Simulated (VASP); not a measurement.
# BeH2 (Immm) in VASP: relaxation of cell and atoms with PBE

Aim: the relaxation of cell and atoms of BeH2 with PBE.

Program: VASP 6.6.1. These are calculated values, not measurements. Logs are shortened: lines on timing, memory, paths and dates and some standing lists are left out, and cuts for length are marked.

## (1) The cell of the first run

Symmetry: Immm, No. 71, orthorhombic system. The conventional cell has a = 2.693 Å, b = 4.036 Å, c = 4.339 Å, α = 90.00°, β = 90.00°, γ = 90.00°. Within 1.8 Å of Be (site symmetry mmm) lie 2 H at 1.35 Å. Within 1.8 Å of H (site symmetry m2m) lie 1 H at 1.34 Å and 1 Be at 1.35 Å.

The cell was generated, and may not be a known phase.

## (2) Relaxation of cell and atoms, PBE

The input, INCAR:

```
SYSTEM = BeH2
  PREC = Accurate
  ENCUT = 1230
  EDIFF = 1E-7
  ISMEAR = 0
  SIGMA = 0.15
  LREAL = .False.
  LASPH = .True.
  NELM = 120
  ALGO = Normal
  ISIF = 3
  LWAVE = .False.
  LCHARG = .False.
  GGA = PE
  IBRION = 2
  NSW = 36
  EDIFFG = -0.08
  GGA_COMPAT = .False.
  NELMIN = 4
```

The input, KPOINTS:

```
regular mesh
0
Gamma
  6 6 6
  0 0 0
```

The input, POSCAR:

```
BeH2
1.0
   -1.3467436000      2.0178290800      2.1693822000
    1.3467436000     -2.0178290800      2.1693822000
    1.3467436000      2.0178290800     -2.1693822000
Be H
1 2
Direct
    0.5000000000      0.5000000000      0.0000000000
    0.1666328800      0.5000000000      0.6666328800
    0.8333671200      0.5000000000      0.3333671200
```

Potentials or basis: VASP PAW PBE potentials, release 64 (Be, H_h).

Run with:

```console
$ cat potpaw_PBE.64/Be/POTCAR potpaw_PBE.64/H_h/POTCAR > POTCAR
$ mpirun -np 1 vasp_std > vasp.out
```

OUTCAR:

```text
SYSTEM = BeH2
   PREC = Accurate
   ENCUT = 1230
   EDIFF = 1E-7
   ISMEAR = 0
   LREAL = .False.
   LASPH = .True.
   NELM = 120
   ISIF = 3
   GGA = PE
   IBRION = 2
   NSW = 36
   EDIFFG = -0.08
   NELMIN = 4

 ion  position               nearest neighbor table
   1  0.500  0.500  0.000-   2 1.35   3 1.35
   2  0.167  0.500  0.667-   1 1.35
   3  0.833  0.500  0.333-   1 1.35

  LATTYP: Found a body centered orthorhombic cell.
 ALAT       =     2.6934872000
 B/A-ratio  =     1.4983023346
 C/A-ratio  =     1.6108353513

  Lattice vectors:

 A1 = (  -1.3467436000,   2.0178290800,   2.1693822000)
 A2 = (   1.3467436000,  -2.0178290800,   2.1693822000)
 A3 = (   1.3467436000,   2.0178290800,  -2.1693822000)

Analysis of symmetry for initial positions (statically):
=====================================================================
 Subroutine PRICEL returns:
 Original cell was already a primitive cell.

 Routine SETGRP: Setting up the symmetry group for a
 body centered orthorhombic supercell.

 Subroutine GETGRP returns: Found  8 space group operations
 (whereof  8 operations were pure point group operations)
 out of a pool of  8 trial point group operations.

The static configuration has the point symmetry D_2h.

Analysis of symmetry for dynamics (positions and initial velocities):
=====================================================================
 Subroutine PRICEL returns:
 Original cell was already a primitive cell.

 Routine SETGRP: Setting up the symmetry group for a
 body centered orthorhombic supercell.

 Subroutine GETGRP returns: Found  8 space group operations
 (whereof  8 operations were pure point group operations)
 out of a pool of  8 trial point group operations.

The dynamic configuration has the point symmetry D_2h.

 Subroutine INISYM returns: Found  8 space group operations
 (whereof  8 operations are pure point group operations),
 and found     1 'primitive' translations

----------------------------------------------------------------------------------------

                                     Primitive cell

  volume of cell :      23.5812

  direct lattice vectors                    reciprocal lattice vectors
    -1.346743600  2.017829080  2.169382200     0.000000000  0.247791057  0.230480364
     1.346743600 -2.017829080  2.169382200     0.371265919  0.000000000  0.230480364
     1.346743600  2.017829080 -2.169382200     0.371265919  0.247791057  0.000000000

  length of vectors
     3.254469488  3.254469488  3.254469488     0.338410411  0.436989223  0.446361726

  position of ions in fractional coordinates (direct lattice)
     0.500000000  0.500000000  0.000000000
     0.166632880  0.500000000  0.666632880
     0.833367120  0.500000000  0.333367120

  ion indices of the primitive-cell ions
   primitive index   ion index
                 1           1
                 2           2
                 3           3

----------------------------------------------------------------------------------------

 KPOINTS: regular mesh

Automatic generation of k-mesh.
 Grid dimensions read from file:
 generate k-points for:    6    6    6

 Generating k-lattice:

  Cartesian coordinates                     Fractional coordinates (reciprocal lattice)
     0.000000000  0.041298509  0.038413394     0.166666667  0.000000000  0.000000000
     0.061877653  0.000000000  0.038413394     0.000000000  0.166666667 -0.000000000
     0.061877653  0.041298509  0.000000000     0.000000000 -0.000000000  0.166666667

  Length of vectors
     0.056401735  0.072831537  0.074393621

  Shift w.r.t. Gamma in fractional coordinates (k-lattice)
     0.000000000  0.000000000  0.000000000

 Subroutine IBZKPT returns following result:
 ===========================================

 Found     46 irreducible k-points:

 Following reciprocal coordinates:
            Coordinates               Weight
  0.000000  0.000000  0.000000      1.000000
  0.166667  0.000000  0.000000      4.000000
  0.333333  0.000000  0.000000      4.000000
  0.500000  0.000000  0.000000      2.000000
 -0.000000  0.166667  0.000000      4.000000
  0.166667  0.166667  0.000000      8.000000
[... 16 lines left out ...]
 -0.166667  0.166667  0.166667      2.000000
  0.166667  0.333333  0.166667      4.000000
 [... further k-points ...]
   k-points           NKPTS =     46   k-points in BZ     NKDIM =     46   number of bands    NBANDS=      6
   number of dos      NEDOS =    301   number of ions     NIONS =      3
   total plane-waves  NPLWV =  64000
   dimension x,y,z NGX =    40 NGY =   40 NGZ =   40
   dimension x,y,z NGXF=    80 NGYF=   80 NGZF=   80
   ions per type =               1   2
   NGX,Y,Z   is equivalent  to a cutoff of  20.43, 20.43, 20.43 a.u.
   NGXF,Y,Z  is equivalent  to a cutoff of  40.87, 40.87, 40.87 a.u.
 SYSTEM =  BeH2
   PREC   = accura    normal or accurate (medium, high low for compatibility)
   ISTART =      0    job   : 0-new  1-cont  2-samecut
   ICHARG =      2    charge: 1-file 2-atom 10-const
   ISPIN  =      1    spin polarized calculation?
   LNONCOLLINEAR =      F non collinear calculations
   LSORBIT =      F    spin-orbit coupling
   LASPH  =      T    aspherical Exc in radial PAW
   ENCUT  = 1230.0 eV  90.40 Ry    9.51 a.u.   9.31  9.31  9.31*2*pi/ulx,y,z
   NELM   =    120;   NELMIN=  4; NELMDL= -5     # of ELM steps
   EDIFF  = 0.1E-06   stopping-criterion for ELM
   LREAL  =      F    real-space projection
   EDIFFG = -.8E-01   stopping-criterion for IOM
   NSW    =     36    number of steps for IOM
   IBRION =      2    ionic relax: 0-MD 1-quasi-New 2-CG
   NFREE  =      1    steps in history (QN), initial steepest desc. (CG)
   ISIF   =      3    stress and relaxation
   ISYM   =      2    0-nonsym 1-usesym 2-fastsym
   POTIM  = 0.5000    time-step for ionic-motion
   TEBEG  =    0.0;   TEEND  =   0.0 temperature during run
   PSTRESS=    0.0 pullay stress
   NELECT =       4.0000    total number of electrons
   NUPDOWN=      -1.0000    fix difference up-down
   EMIN   =  10.00;   EMAX   =-10.00  energy-range for DOS
   EFERMI =   0.00;   METHOD = LEGACY
   ISMEAR =     0;   SIGMA  =   0.15  broadening in eV -4-tet -1-fermi 0-gaus
   EFERMI_NEDOS =   21; number of points for ismear=-14 and -15
   IALGO  =     38    algorithm
   IMIX   =      4    mixing-type and parameters
     AMIX     =   0.40;   BMIX     =  1.00
     AMIX_MAG =   1.60;   BMIX_MAG =  1.00
  volume/ion in A,a.u.               =       7.86        53.04
  Fermi-wavevector in a.u.,A,eV,Ry     =   0.906233  1.712531 11.173888  0.821258
  Thomas-Fermi vector in A             =   2.029896
   LORBIT       =      0    0 simple, 1 ext, 2 COOP (PROOUT), +10 PAW based schemes
   GGA     = PE    functional components
   LHFCALC =     F    Hartree Fock is set to
   AEXX    =    0.0000 exact exchange contribution
   IVDW    =     0    specifies the selected vdW correction
   LEPSILON=     F    determine dielectric tensor
   LRPA    =     F    only Hartree local field effects (RPA)
 conjugate gradient relaxation of ions
 non-spin polarized calculation
 Gauss-broadening in eV      SIGMA  =   0.15
  energy-cutoff  :     1230.00
  volume of cell :       23.58
 maximum number of plane-waves:      2340
 NGX is ok and might be reduce to    40
   NGX = 19   NGY = 19   NGZ = 19

--------------------------------------- Ionic step        1  -------------------------------------------

 number of electron       4.0000000 magnetization

 Free energy of the ion-electron system (eV)
  ---------------------------------------------------
  ext. energy  EPLUGINS =         0.00000000
  ---------------------------------------------------
  free energy    TOTEN  =        -8.27749950 eV

  energy without entropy =       -8.27208042  energy(sigma->0) =       -8.27478996

------------------------ aborting loop because EDIFF is reached ----------------------------------------

  FORCE on cell =-STRESS in cart. coord.  units (eV):
  Direction    XX          YY          ZZ          XY          YZ          ZX
  --------------------------------------------------------------------------------------
  -------------------------------------------------------------------------------------
  Total        0.3711962      3.4067646     -0.1226811      0.0000000      0.0000000      0.0000000
  in kB       25.2202152    231.4660743     -8.3353283      0.0000000      0.0000000      0.0000000
  external PRESSURE =      82.7836537 kB  Pullay stress =       0.0000000 kB
[... 61 lines left out ...]
--------------------------------------- Ionic step        3  -------------------------------------------

 number of electron       4.0000000 magnetization

 E-fermi :   0.1209     XC(G=0):  -8.0918

 val. band max:        0.1139046781   @ k =  -0.1667   0.1667   0.1667
 cond. band min:       0.6373444937   @ k =   0.1667   0.3333   0.1667
 fundamental gap:      0.5234398155
 Fermi energy:         0.1208601897

 k-point     1 :       0.0000    0.0000    0.0000
  band No.  band energies     occupation
      1      -7.8668      2.00000
      2      -0.0113      1.78738
      3       6.5851      0.00000
      4       7.6084      0.00000
      5      10.0798      0.00000
      6      11.5112      0.00000
[... 199 lines left out ...]
 k-point    24 :       0.1667    0.3333    0.1667
  band No.  band energies     occupation
      1      -3.2948      2.00000
      2      -0.9851      2.00000
      3       0.6373      0.00000
      4       3.9470      0.00000
      5       9.6165      0.00000
      6      12.1819      0.00000

 [... further k-points ...]

------------------------ aborting loop because EDIFF is reached ----------------------------------------

  FORCE on cell =-STRESS in cart. coord.  units (eV):
  Direction    XX          YY          ZZ          XY          YZ          ZX
  --------------------------------------------------------------------------------------
  -------------------------------------------------------------------------------------
  Total        0.7324621     -1.4474822      0.1065234      0.0000000      0.0000000      0.0000000
  in kB       44.2579919    -87.4620825      6.4365271      0.0000000      0.0000000      0.0000000
  external PRESSURE =     -12.2558545 kB  Pullay stress =       0.0000000 kB
[... 18 lines left out ...]
  FREE ENERGIE OF THE ION-ELECTRON SYSTEM (eV)
  ---------------------------------------------------
  free  energy   TOTEN  =        -8.5264666046 eV

  energy  without entropy=       -8.5246067062  energy(sigma->0) =       -8.52553666

[... ionic steps 4 to 11 ...]

--------------------------------------- Ionic step       12  -------------------------------------------

 number of electron       4.0000000 magnetization

------------------------ aborting loop because EDIFF is reached ----------------------------------------
[... 69 lines left out ...]
--------------------------------------- Ionic step       14  -------------------------------------------

 number of electron       4.0000000 magnetization

 Free energy of the ion-electron system (eV)
  ---------------------------------------------------
  ext. energy  EPLUGINS =         0.00000000
  ---------------------------------------------------
  free energy    TOTEN  =        -8.77621410 eV

  energy without entropy =       -8.77621410  energy(sigma->0) =       -8.77621410

 E-fermi :  -2.5537     XC(G=0):  -6.3815

 val. band max:       -3.2022718994   @ k =   0.0000   0.0000   0.0000
 cond. band min:      -0.5206994920   @ k =   0.0000   0.5000   0.0000
 fundamental gap:      2.6815724074
 Fermi energy:        -2.5537178186

 k-point     1 :       0.0000    0.0000    0.0000
  band No.  band energies     occupation
      1      -7.4692      2.00000
      2      -3.2023      2.00000
      3       4.1406      0.00000
      4       5.9500      0.00000
      5       6.8512      0.00000
      6       7.6729      0.00000
[... 199 lines left out ...]
 k-point    24 :       0.1667    0.3333    0.1667
  band No.  band energies     occupation
      1      -4.7869      2.00000
      2      -4.2253      2.00000
      3      -0.1063      0.00000
      4       1.9628      0.00000
      5       6.2513      0.00000
      6       8.3969      0.00000

 [... further k-points ...]

------------------------ aborting loop because EDIFF is reached ----------------------------------------

  FORCE on cell =-STRESS in cart. coord.  units (eV):
  Direction    XX          YY          ZZ          XY          YZ          ZX
  --------------------------------------------------------------------------------------
  -------------------------------------------------------------------------------------
  Total        0.1827584     -0.1399265      0.0524680      0.0000000      0.0000000      0.0000000
  in kB        7.0318416     -5.3838345      2.0187664      0.0000000      0.0000000      0.0000000
  external PRESSURE =       1.2222578 kB  Pullay stress =       0.0000000 kB
[... 18 lines left out ...]
  FREE ENERGIE OF THE ION-ELECTRON SYSTEM (eV)
  ---------------------------------------------------
  free  energy   TOTEN  =        -8.7762140952 eV

  energy  without entropy=       -8.7762140952  energy(sigma->0) =       -8.77621410

 reached required accuracy - stopping structural energy minimisation
```

Wall time 3.9 min (1 thread of Intel Xeon Platinum 8375C at 2.90GHz (Ice Lake), shared host); peak memory 0.25 GiB.

What came out:

* Free energy: -8.7762 eV
* Relaxed volume: 13.88 Å³/atom
* Relaxed cell: a = 3.905 Å, b = 3.905 Å, c = 3.905 Å, α = 128.44°, β = 94.90°, γ = 107.04°
* Space group after relaxing (to 0.1 Å): Immm (No. 71)
* Energy gained by relaxing: 166.2 meV/atom
* Ionic steps: 14
* Pressure after relaxing: 0.1 GPa
* Largest force after relaxing: 0.068 eV/Å
* Band gap on the k mesh: 2.68 eV (least direct gap 3.36 eV)

Forces in eV/Å, atoms in the order of the input:
```
Be   0.000  0.000  0.000
H    0.000 -0.068  0.000
H    0.000  0.068  0.000
```

Stress tensor (GPa, compression positive):
```
 0.70  0.00  0.00
 0.00 -0.54  0.00
 0.00  0.00  0.20
```

The path:
```csv
step,energy change (eV),largest force (eV/Å),pressure (GPa),volume (Å³)
1,0.0000,0.7382,8.28,23.58
2,-0.1790,0.9538,3.02,24.97
3,-0.2490,1.1366,-1.23,26.52
4,-0.3809,0.3770,1.95,27.34
5,-0.4018,0.1039,3.80,27.75
6,-0.4020,0.1742,4.07,27.80
7,-0.4329,0.1168,2.74,29.33
8,-0.4585,0.0140,1.18,32.10
9,-0.4623,0.0370,0.67,33.39
10,-0.4630,0.0619,0.45,34.03
11,-0.4751,0.2513,1.42,35.71
12,-0.4753,0.3167,1.61,36.05
13,-0.4842,0.2523,1.17,37.40
14,-0.4987,0.0679,0.12,41.64
```

Final structure:
```
Be H
1.0
    -1.69829    2.64047    2.32148
     1.69829   -2.64047    2.32148
     1.69829    2.64047   -2.32148
Be H
1 2
Direct
  0.50000 0.50000 0.00000
  0.24720 0.50000 0.74720
  0.75280 0.50000 0.25280
```

Caveat: the k points lie up to 0.37 Å⁻¹ apart in the final cell; the volume moved by over 15 % at a fixed basis, so the end points are rough; the relaxation stopped at a loose force limit of 0.08 eV/Å, so its end isn't a converged minimum.
